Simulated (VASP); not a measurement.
Set up this calculation in VASP 6.6.1, as the native input.

| Quantity | Value |
| --- | --- |
| Task | single point |
| Functional | PBE |
| Potentials or basis | VASP PAW PBE potentials, release 64 (Hf_pv, Mo_sv) |
| Cutoff | 520 eV |
| k mesh | 10 × 10 × 7 |
| Occupations | fermi-dirac, width 0.05 eV |
| Spin | collinear spin |
| Starting moments | [0.6, 1.5] μB |
| Dipole correction | no |
| k mesh for the DOS | 15 × 15 × 11 |
| Occupations for the DOS | tetrahedron |
| Further INCAR settings | ALGO = Normal; EDIFF = 1e-06; NBANDS = 23 |

The system is HfMo.

```
CELL_PARAMETERS angstrom
1.67120 -2.47247 0.00000
1.67120 2.47247 0.00000
0.00000 0.00000 4.44701
ATOMIC_POSITIONS crystal
Hf 0.00000 0.00000 0.00000
Mo 0.50000 0.50000 0.50000
```

The input as run:

POSCAR

```
HfMo
1.0
    1.6712035000     -2.4724670000      0.0000000000
    1.6712035000      2.4724670000      0.0000000000
    0.0000000000      0.0000000000      4.4470110000
Hf Mo
1 1
Direct
    0.0000000000      0.0000000000      0.0000000000
    0.5000000000      0.5000000000      0.5000000000
```

INCAR.step1

```
SYSTEM = HfMo
ALGO     = Normal         ! electronic algorithm
EDIFF    = 1E-6           ! SCF threshold, eV
ENCUT    = 520            ! plane-wave cutoff, eV
GGA      = PE             ! functional
ISIF     = 2              ! what is computed and relaxed
ISMEAR   = -1             ! smearing method
ISPIN    = 2              ! spin polarisation
LASPH    = .True.         ! aspherical terms in the spheres
LCHARG   = .True.         ! write CHGCAR
LMAXMIX  = 4              ! l up to which the mixer works
LREAL    = .False.        ! projectors in reciprocal space
LWAVE    = .False.        ! write WAVECAR
MAGMOM   = 0.6 1.5        ! initial moments
NBANDS   = 23             ! bands
NELM     = 150            ! most SCF steps
PREC     = Accurate       ! precision mode
SIGMA    = 0.05           ! smearing width, eV
```

KPOINTS.step1

```
k-points
0
Gamma
  10 10 7
  0 0 0
```

INCAR.step2

```
SYSTEM = HfMo
ALGO     = Normal         ! electronic algorithm
EDIFF    = 1E-6           ! SCF threshold, eV
ENCUT    = 520            ! plane-wave cutoff, eV
GGA      = PE             ! functional
ICHARG   = 11             ! starting density
ISIF     = 2              ! what is computed and relaxed
ISMEAR   = -5             ! smearing method
ISPIN    = 2              ! spin polarisation
LASPH    = .True.         ! aspherical terms in the spheres
LCHARG   = .False.        ! write CHGCAR
LMAXMIX  = 4              ! l up to which the mixer works
LORBIT   = 10             ! projections on sites
LREAL    = .False.        ! projectors in reciprocal space
LWAVE    = .False.        ! write WAVECAR
MAGMOM   = 0.6 1.5        ! initial moments
NBANDS   = 23             ! bands
NEDOS    = 2001           ! points of the DOS
NELM     = 150            ! most SCF steps
PREC     = Accurate       ! precision mode
SIGMA    = 0.05           ! smearing width, eV
```

KPOINTS.step2

```
k-points
0
Gamma
  15 15 11
  0 0 0
```

Potentials or basis: VASP PAW PBE potentials, release 64 (Hf_pv, Mo_sv).

Launch:

```sh
$ cat potpaw_PBE.64/Hf_pv/POTCAR potpaw_PBE.64/Mo_sv/POTCAR > POTCAR
$ cp INCAR.step1 INCAR
$ cp KPOINTS.step1 KPOINTS
$ mpirun -np 1 vasp_std > vasp.out
$ cp INCAR.step2 INCAR
$ cp KPOINTS.step2 KPOINTS
$ mpirun -np 1 vasp_std > vasp.out
```

Results of the run:

| Property | Result |
| --- | --- |
| Net moment | 0.00 μB per cell |
| Valence electrons inside the program's atomic spheres | Hf 8.61; Mo 12.43 |

Wall time 3.3 min on 1 thread of Intel(R) Xeon(R) 6975P-C (Granite Rapids), on a shared host, peak memory 0.56 GiB.
